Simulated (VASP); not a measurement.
# K3Ti2 (P6/mmm) in VASP: a series of runs

Runs on K3Ti2. Level: PBE. Tasks: single point.

Everything below comes from runs of VASP 6.6.1. Logs are shortened: lines on timing, memory, paths and dates and some standing lists are left out, and cuts for length are marked.

### Step 1. The cell of the first run

It takes space group P6/mmm (No. 191, hexagonal). The conventional cell has a = 7.791 Å, b = 7.791 Å, c = 4.680 Å, α = 90.00°, β = 90.00°, γ = 120.00°. Within 5.1 Å of K (site symmetry mmm) lie 6 K at 3.90 to 4.68 Å and 4 Ti at 4.02 Å. Ti (site symmetry 6mm) has 1 Ti at 1.97 Å within 2.6 Å.

The cell was generated, and may not be a known phase.

### Step 2. Single point, PBE

Contents of INCAR:

```
SYSTEM = K3Ti2
PREC = Accurate ; ENCUT = 550
EDIFF = 1E-6 ; ISMEAR = 0
SIGMA = 0.1 ; LREAL = .FALSE.
LASPH = .TRUE. ; NELM = 300
ALGO = All ; ISIF = 2
LWAVE = .FALSE. ; LCHARG = .FALSE.
GGA = PE ; NBANDS = 34
GGA_COMPAT = .FALSE. ; ISEARCH = 1
KPAR = 4
```

Contents of KPOINTS:

```
regular mesh
0
G
  6 6 4
  0 0 0
```

Contents of POSCAR:

```
K3Ti2
1.0
    7.7907291322      0.0000000000      0.0000000000
   -3.8953645661      6.7469693425      0.0000000000
    0.0000000000      0.0000000000      4.6802739992
K Ti
3 2
Direct
    0.5000000000      0.0000000000      0.5000000000
    0.0000000000      0.5000000000      0.5000000000
    0.5000000000      0.5000000000      0.5000000000
    0.0000000000      0.0000000000      0.2897211680
    0.0000000000      0.0000000000      0.7102788320
```

Potentials or basis: VASP PAW PBE potentials, release 64 (K_sv, Ti_sv).

The run is started by

```console
cat potpaw_PBE.64/K_sv/POTCAR potpaw_PBE.64/Ti_sv/POTCAR > POTCAR
mpirun -np 4 vasp_std > vasp.out
```

OUTCAR:

```text
SYSTEM = K3Ti2
   PREC = Accurate
   ENCUT = 550
   EDIFF = 1E-6
   ISMEAR = 0
   LREAL = .FALSE.
   LASPH = .TRUE.
   NELM = 300
   ISIF = 2
   GGA = PE

 ion  position               nearest neighbor table
   1  0.500  0.000  0.500-
   2  0.000  0.500  0.500-
   3  0.500  0.500  0.500-
   4  0.000  0.000  0.290-   5 1.97   5 2.71
   5  0.000  0.000  0.710-   4 1.97   4 2.71

  LATTYP: Found a hexagonal cell.
 ALAT       =     7.7907291322
 C/A-ratio  =     0.6007491622

  Lattice vectors:

 A1 = (   7.7907291322,   0.0000000000,   0.0000000000)
 A2 = (  -3.8953645661,   6.7469693425,   0.0000000000)
 A3 = (   0.0000000000,   0.0000000000,   4.6802739992)

Analysis of symmetry for initial positions (statically):
=====================================================================
 Subroutine PRICEL returns:
 Original cell was already a primitive cell.

 Routine SETGRP: Setting up the symmetry group for a
 hexagonal supercell.

 Subroutine GETGRP returns: Found 24 space group operations
 (whereof 24 operations were pure point group operations)
 out of a pool of 24 trial point group operations.

The static configuration has the point symmetry D_6h.

Analysis of symmetry for dynamics (positions and initial velocities):
=====================================================================
 Subroutine PRICEL returns:
 Original cell was already a primitive cell.

 Routine SETGRP: Setting up the symmetry group for a
 hexagonal supercell.

 Subroutine GETGRP returns: Found 24 space group operations
 (whereof 24 operations were pure point group operations)
 out of a pool of 24 trial point group operations.

The dynamic configuration has the point symmetry D_6h.

 Subroutine INISYM returns: Found 24 space group operations
 (whereof 24 operations are pure point group operations),
 and found     1 'primitive' translations

----------------------------------------------------------------------------------------

                                     Primitive cell

  volume of cell :     246.0130

  direct lattice vectors                    reciprocal lattice vectors
     7.790729132  0.000000000  0.000000000     0.128357691  0.074107347  0.000000000
    -3.895364566  6.746969342  0.000000000     0.000000000  0.148214695  0.000000000
     0.000000000  0.000000000  4.680273999     0.000000000  0.000000000  0.213662704

  length of vectors
     7.790729132  7.790729132  4.680273999     0.148214695  0.148214695  0.213662704

  position of ions in fractional coordinates (direct lattice)
     0.500000000  0.000000000  0.500000000
     0.000000000  0.500000000  0.500000000
     0.500000000  0.500000000  0.500000000
     0.000000000  0.000000000  0.289721168
     0.000000000  0.000000000  0.710278832

  ion indices of the primitive-cell ions
   primitive index   ion index
                 1           1
                 2           2
                 3           3
                 4           4
                 5           5

----------------------------------------------------------------------------------------

 KPOINTS: regular mesh

Automatic generation of k-mesh.
 Grid dimensions read from file:
 generate k-points for:    6    6    4

 Generating k-lattice:

  Cartesian coordinates                     Fractional coordinates (reciprocal lattice)
     0.021392948  0.012351225  0.000000000     0.166666667  0.000000000  0.000000000
     0.000000000  0.024702449  0.000000000     0.000000000  0.166666667  0.000000000
     0.000000000  0.000000000  0.053415676     0.000000000  0.000000000  0.250000000

  Length of vectors
     0.024702449  0.024702449  0.053415676

  Shift w.r.t. Gamma in fractional coordinates (k-lattice)
     0.000000000  0.000000000  0.000000000

 Subroutine IBZKPT returns following result:
 ===========================================

 Found     21 irreducible k-points:

 Following reciprocal coordinates:
            Coordinates               Weight
  0.000000  0.000000  0.000000      1.000000
  0.166667  0.000000  0.000000      6.000000
  0.333333  0.000000  0.000000      6.000000
  0.500000  0.000000  0.000000      3.000000
  0.166667  0.166667  0.000000      6.000000
  0.333333  0.166667  0.000000     12.000000
[... 13 lines left out ...]
  0.333333  0.166667  0.500000     12.000000
  0.333333  0.333333  0.500000      2.000000
   k-points           NKPTS =     21   k-points in BZ     NKDIM =     21   number of bands    NBANDS=     34
   number of dos      NEDOS =    301   number of ions     NIONS =      5
   total plane-waves  NPLWV = 129600
   dimension x,y,z NGX =    60 NGY =   60 NGZ =   36
   dimension x,y,z NGXF=   120 NGYF=  120 NGZF=   72
   ions per type =               3   2
   NGX,Y,Z   is equivalent  to a cutoff of  12.80, 12.80, 12.79 a.u.
   NGXF,Y,Z  is equivalent  to a cutoff of  25.61, 25.61, 25.57 a.u.
 SYSTEM =  K3Ti2
   PREC   = accura    normal or accurate (medium, high low for compatibility)
   ISTART =      0    job   : 0-new  1-cont  2-samecut
   ICHARG =      2    charge: 1-file 2-atom 10-const
   ISPIN  =      1    spin polarized calculation?
   LNONCOLLINEAR =      F non collinear calculations
   LSORBIT =      F    spin-orbit coupling
   LASPH  =      T    aspherical Exc in radial PAW
   ENCUT  =  550.0 eV  40.42 Ry    6.36 a.u.  14.90 14.90  8.95*2*pi/ulx,y,z
   NELM   =    300;   NELMIN=  2; NELMDL= -5     # of ELM steps
   EDIFF  = 0.1E-05   stopping-criterion for ELM
   LREAL  =      F    real-space projection
   EDIFFG = 0.1E-04   stopping-criterion for IOM
   NSW    =      0    number of steps for IOM
   IBRION =     -1    ionic relax: 0-MD 1-quasi-New 2-CG
   NFREE  =      0    steps in history (QN), initial steepest desc. (CG)
   ISIF   =      2    stress and relaxation
   ISYM   =      2    0-nonsym 1-usesym 2-fastsym
   POTIM  = 0.5000    time-step for ionic-motion
   TEBEG  =    0.0;   TEEND  =   0.0 temperature during run
   PSTRESS=    0.0 pullay stress
   NELECT =      51.0000    total number of electrons
   NUPDOWN=      -1.0000    fix difference up-down
   EMIN   =  10.00;   EMAX   =-10.00  energy-range for DOS
   EFERMI =   0.00;   METHOD = LEGACY
   ISMEAR =     0;   SIGMA  =   0.10  broadening in eV -4-tet -1-fermi 0-gaus
   EFERMI_NEDOS =   21; number of points for ismear=-14 and -15
   IALGO  =     58    algorithm
   IMIX   =      4    mixing-type and parameters
     AMIX     =   0.40;   BMIX     =  1.00
     AMIX_MAG =   1.60;   BMIX_MAG =  1.00
  volume/ion in A,a.u.               =      49.20       332.04
  Fermi-wavevector in a.u.,A,eV,Ry     =   0.968900  1.830955 12.772697  0.938767
  Thomas-Fermi vector in A             =   2.098908
   LORBIT       =      0    0 simple, 1 ext, 2 COOP (PROOUT), +10 PAW based schemes
   GGA     = PE    functional components
   LHFCALC =     F    Hartree Fock is set to
   AEXX    =    0.0000 exact exchange contribution
   IVDW    =     0    specifies the selected vdW correction
   LEPSILON=     F    determine dielectric tensor
   LRPA    =     F    only Hartree local field effects (RPA)
 non-spin polarized calculation
 Gauss-broadening in eV      SIGMA  =   0.10
  energy-cutoff  :      550.00
  volume of cell :      246.01
 maximum number of plane-waves:      7259
 NGX is ok and might be reduce to    60

 number of electron      50.9999998 magnetization

 Free energy of the ion-electron system (eV)
  ---------------------------------------------------
  ext. energy  EPLUGINS =         0.00000000
  ---------------------------------------------------
  free energy    TOTEN  =       -13.99734810 eV

  energy without entropy =      -13.97046203  energy(sigma->0) =      -13.98390507

 E-fermi :   0.8219     XC(G=0):  -6.6666

 val. band max:        0.7797644927   @ k =   0.5000   0.0000   0.0000
 cond. band min:       0.8223696710   @ k =   0.5000   0.0000   0.2500
 fundamental gap:      0.0426051783
 Fermi energy:         0.8219025443

 k-point     1 :       0.0000    0.0000    0.0000
  band No.  band energies     occupation
      1     -55.8896      2.00000
      2     -54.9512      2.00000
      3     -33.0691      2.00000
      4     -32.2054      2.00000
      5     -32.2054      2.00000
      6     -31.6282      2.00000
[... 26 lines left out ...]
     33       3.0540      0.00000
     34       3.0659      0.00000

 k-point     2 :       0.1667    0.0000    0.0000
  band No.  band energies     occupation
      1     -55.8896      2.00000
      2     -54.9512      2.00000
      3     -33.0690      2.00000
      4     -32.2055      2.00000
      5     -32.2055      2.00000
      6     -31.6282      2.00000
[... 26 lines left out ...]
     33       3.2720      0.00000
     34       3.7878      0.00000

 k-point     3 :       0.3333    0.0000    0.0000
  band No.  band energies     occupation
      1     -55.8896      2.00000
      2     -54.9512      2.00000
      3     -33.0690      2.00000
      4     -32.2055      2.00000
      5     -32.2055      2.00000
      6     -31.6282      2.00000
[... 26 lines left out ...]
     33       3.7700      0.00000
     34       3.8745      0.00000
[... 593 lines left out ...]
 k-point    20 :       0.3333    0.1667    0.5000
  band No.  band energies     occupation
      1     -55.8533      2.00000
      2     -54.9955      2.00000
      3     -32.7783      2.00000
      4     -32.1714      2.00000
      5     -32.1714      2.00000
      6     -31.6657      2.00000
[... 26 lines left out ...]
     33       2.7835      0.00000
     34       3.4237      0.00000

 k-point    21 :       0.3333    0.3333    0.5000
  band No.  band energies     occupation
      1     -55.8533      2.00000
      2     -54.9955      2.00000
      3     -32.7783      2.00000
      4     -32.1714      2.00000
      5     -32.1714      2.00000
      6     -31.6657      2.00000
[... 26 lines left out ...]
     33       2.6630      0.00000
     34       3.5516      0.00000

------------------------ aborting loop because EDIFF is reached ----------------------------------------

  FORCE on cell =-STRESS in cart. coord.  units (eV):
  Direction    XX          YY          ZZ          XY          YZ          ZX
  --------------------------------------------------------------------------------------
  -------------------------------------------------------------------------------------
  Total        0.3623919      0.3623919      1.1504186      0.0000000      0.0000000     -0.0000000
  in kB        2.3601031      2.3601031      7.4921828      0.0000000      0.0000000     -0.0000000
  external PRESSURE =       4.0707963 kB  Pullay stress =       0.0000000 kB

 VOLUME and BASIS-vectors are now :
 -----------------------------------------------------------------------------
  energy-cutoff  :      550.00
  volume of cell :      246.01
      direct lattice vectors                 reciprocal lattice vectors
     7.790729132  0.000000000  0.000000000     0.128357691  0.074107347  0.000000000
    -3.895364566  6.746969342  0.000000000     0.000000000  0.148214695  0.000000000
     0.000000000  0.000000000  4.680273999     0.000000000  0.000000000  0.213662704

 POSITION                                       TOTAL-FORCE (eV/Angst)
 -----------------------------------------------------------------------------------
      3.89536      0.00000      2.34014         0.000000      0.000000      0.000000
     -1.94768      3.37348      2.34014         0.000000      0.000000      0.000000
      1.94768      3.37348      2.34014         0.000000      0.000000      0.000000
      0.00000      0.00000      1.35597        -0.000000     -0.000000     -0.624818
      0.00000      0.00000      3.32430        -0.000000      0.000000      0.624818
 -----------------------------------------------------------------------------------
    total drift:                               -0.000000     -0.000000      0.000000

  FREE ENERGIE OF THE ION-ELECTRON SYSTEM (eV)
  ---------------------------------------------------
  free  energy   TOTEN  =       -13.9973480976 eV

  energy  without entropy=      -13.9704643154  energy(sigma->0) =      -13.98390621
```

It took 2 min on 4 MPI ranks of Intel Xeon Platinum 8259CL at 2.50GHz (Skylake/Cascade Lake), shared host; peak memory 0.59 GiB.

What came out:

* Free energy: -13.9973 eV
* Pressure: 0.4 GPa
* Largest force: 0.625 eV/Å
* Band gap on the k mesh: zero (an odd number of electrons rules out a gap without spin polarisation)

Forces in eV/Å, atoms in the order of the input:
```
K    0.000  0.000  0.000
K    0.000  0.000  0.000
K    0.000  0.000  0.000
Ti   0.000  0.000 -0.625
Ti   0.000  0.000  0.625
```

Caveat: atoms lie so close that the PAW spheres overlap strongly, which falsifies energies and pressures.

[end of part 1 of 2]

The gap in the log of VASP goes by the Fermi energy; the results here count the filled bands.